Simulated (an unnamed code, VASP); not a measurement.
**W3C2 in VASP and in the unnamed code**

```
W C
1.0
     2.32257    1.34094    3.61478
    -2.32257    1.34094    3.61478
     0.00000   -2.68188    3.61478
W C
3 2
Direct
  0.37928 0.37928 0.37928
  0.62072 0.62072 0.62072
  0.00000 0.00000 0.00000
  0.80280 0.80280 0.80280
  0.19720 0.19720 0.19720
```

Change from the starting cell: species swapped into the Li3Ga2 type (R-3m, No. 166).

Alike in both runs: task relaxation of cell and atoms; functional PBE; k mesh 12 × 12 × 12; occupations gaussian, width 0.1 eV; no spin polarisation.

|  | VASP | unnamed code |
| --- | --- | --- |
| version | VASP 6.6.1 | unnamed code |
| potentials or method | VASP PAW PBE potentials, release 64 (W_sv, C) | scalar-relativistic, plane waves, PAW |
| plane-wave cutoff (eV) | 600 | 420 |
| valence electrons in the cell | 50 | 50 |

|  | VASP | unnamed code | unnamed code less VASP |
| --- | --- | --- | --- |
| gap on the k mesh at the Fermi level, each at its own relaxed structure (eV) | none | none | - |
| relaxed volume (Å³/atom) | 13.53 | 13.50 | -0.029 |
| relaxed length of the cell vector where the two differ most in proportion (Å) | 4.504 | 4.499 | -0.0045 |

A gap of «none» marks a metal or a gap that the smearing closes.

Neither program's run includes spin-orbit coupling.

Cost of the runs:

- unnamed code: 35 s of wall time on 1 thread of an AMD EPYC 9R45 (Zen 5), started by `dft run input.yaml --threads 1 --pin off --max-ram 2560MiB --backend cpu --events-out ev --progress --plain --runs-dir out`.

Each time is that of a single run on a shared host, so it is rough. The unnamed code's time covers its whole relaxation, of 5 steps. The unnamed code was a development build. These times show the scale of the cost.
